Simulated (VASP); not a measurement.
Runs of VASP 6.6.1 on ZrS2. The structure is that of space group P-3m1 (No. 164), or close to it. The cells are those of the table. 

```csv
cell,gap on the mesh (eV),pressure (GPa),largest force (eV/Å)
"a = 3.642, b = 3.642, c = 5.869 Å, angles 90.0, 90.0, 120.0°, 3 atoms",(b),(a),0.01
"a = 3.703, b = 3.703, c = 5.850 Å, angles 90.0, 90.0, 120.0°, 3 atoms",(c),-1.0,0.27
"a = 3.606, b = 3.606, c = 5.811 Å, angles 90.0, 90.0, 120.0°, 3 atoms",0.82,5.1,0.35
"a = 3.678, b = 3.678, c = 5.927 Å, angles 90.0, 90.0, 120.0°, 3 atoms",0.87,-0.8,0.34
```

Alike in all rows: task electric field gradients; level PBE; potentials or basis VASP PAW PBE potentials, release 64 (Zr_sv, S); no spin polarisation; k mesh 10 × 10 × 5; cutoff (eV) 400; smearing fermi-dirac 0.01 eV.

**Question.** Estimate the missing entries.

**Answer.** (a) 1.9; (b) 0.85; (c) 0.86.

Caveats: this functional lacks dispersion, which binds layers or chains, so the pressure and a relaxed spacing across them are unreliable; the cell stands under pressure (at least some runs).

A k mesh can miss the band edges, and the runs leave out spin-orbit coupling on Zr.

Timing: 4 timed runs behind this (inputs of 3 atoms) took 41 to 50 s of wall time each, on one MPI rank of Intel Xeon Platinum 8259CL (Skylake/Cascade Lake). Launch command: `mpirun -np 1 vasp_std > vasp.out`. The hosts were shared with other jobs.
